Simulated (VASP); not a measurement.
Here is a VASP 6.6.1 calculation.

Contents of INCAR:

```
PREC = Accurate
ENCUT = 600
EDIFF = 1E-6
ISMEAR = 0
SIGMA = 0.05
LREAL = F
LASPH = T
NELM = 120
ALGO = Normal
ISIF = 2
LWAVE = F
LCHARG = F
GGA = PS
NBANDS = 15
GGA_COMPAT = F
```

The input KPOINTS:

```
Automatic mesh
0
Gamma
  6 6 6
```

POSCAR

```
CSO
1.0
    3.2939890256      1.9017854507      2.0235195782
   -3.2939890256      1.9017854507      2.0235195782
    0.0000000000     -3.8035709013      2.0235195782
C S O
1 1 1
Direct
    0.7977030000      0.7977030000      0.7977030000
    0.5410040000      0.5410040000      0.5410040000
    1.0038477112      1.0038477112      1.0038477112
```

Potentials or basis: VASP PAW PBE potentials, release 64 (C, S, O).

Launch:

```sh
$ cat potpaw_PBE.64/C/POTCAR potpaw_PBE.64/S/POTCAR potpaw_PBE.64/O/POTCAR > POTCAR
$ mpirun -np 1 vasp_std > vasp.out
```

Task: Estimate the pressure.

Result: -5.7 GPa.

Task: What does it give for the largest force?

Result: 5.580 eV/Å.

Forces in eV/Å, atoms in the order of the input:
```
C    0.000  0.000  5.051
S    0.000  0.000  0.530
O    0.000  0.000 -5.580
```

Caveat: the cell differs from its parent crystal (all O atoms moved -0.075 Å, as atom 3 towards its neighbour atom 2 (S) at 2.735 Å); the stress differs along the axes, from -17 to -0 GPa; this functional lacks dispersion, which holds the molecules together, so the pressure and a relaxed volume are unreliable; the PAW data sets were made with another functional, which shifts forces and pressure a little.

Timing: the PBEsol single point behind this (3 atoms in its input) took 32 s on one MPI rank of Intel Xeon 8481C. The host was shared with other jobs, which can slow a run.
